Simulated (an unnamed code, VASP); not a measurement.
**Two plane-wave programs on IrSe**

```
Ir Se
1.0
     0.00000    2.78206    2.78206
     2.78206    0.00000    2.78206
     2.78206    2.78206    0.00000
Ir Se
1 1
Direct
  0.00000 0.00000 0.00000
  0.21406 0.28594 0.28594
```

Alike in both runs: task single point; functional PBE; k mesh 10 × 10 × 10; occupations gaussian, width 0.05 eV; no spin polarisation.

|  | VASP | unnamed code |
| --- | --- | --- |
| version | VASP 6.6.1 | unnamed code |
| potentials or method | VASP PAW PBE potentials, release 64 (Ir, Se), cutoff 520 eV | scalar-relativistic, plane waves, PAW |
| valence electrons in the cell | 15 | 33 |

|  | VASP | unnamed code | unnamed code less VASP |
| --- | --- | --- | --- |
| gap on the k mesh at the Fermi level (eV) | none | none | - |
| pressure (GPa) | 3.2 | 2.8 | -0.42 |
| traceless stress, the component that is largest in VASP (GPa) | -9.80 | -9.40 | +0.394 |
| rms of the force components (eV/Å) | 1.270 | 1.233 | -0.0374 |

Atom by atom the forces differ by 0.037 eV/Å (rms over components). A gap of «none» marks a metal or a gap that the smearing closes. VASP's potentials hold 15 valence electrons a cell and the unnamed code's 33, so a difference there can come from the potentials and not from the codes.

Spin-orbit coupling is off throughout.

Time and hardware:

|  | VASP | unnamed code |
| --- | --- | --- |
| wall time | not given | 8.3 s |
| run on | 1 core | 2 threads |
| processor | Intel Xeon 6975P-C (Granite Rapids) | Arm Neoverse V2 |
| launch command | `mpirun -np 1 vasp_std > vasp.out` | `dft run input.yaml --threads 2 --pin off --max-ram 2662MiB --backend cpu --events-out ev --progress --plain --runs-dir out` |

Each time is that of a single run on a shared host, so it is rough. A run may also have computed things that aren't shown. The unnamed code was a development build.
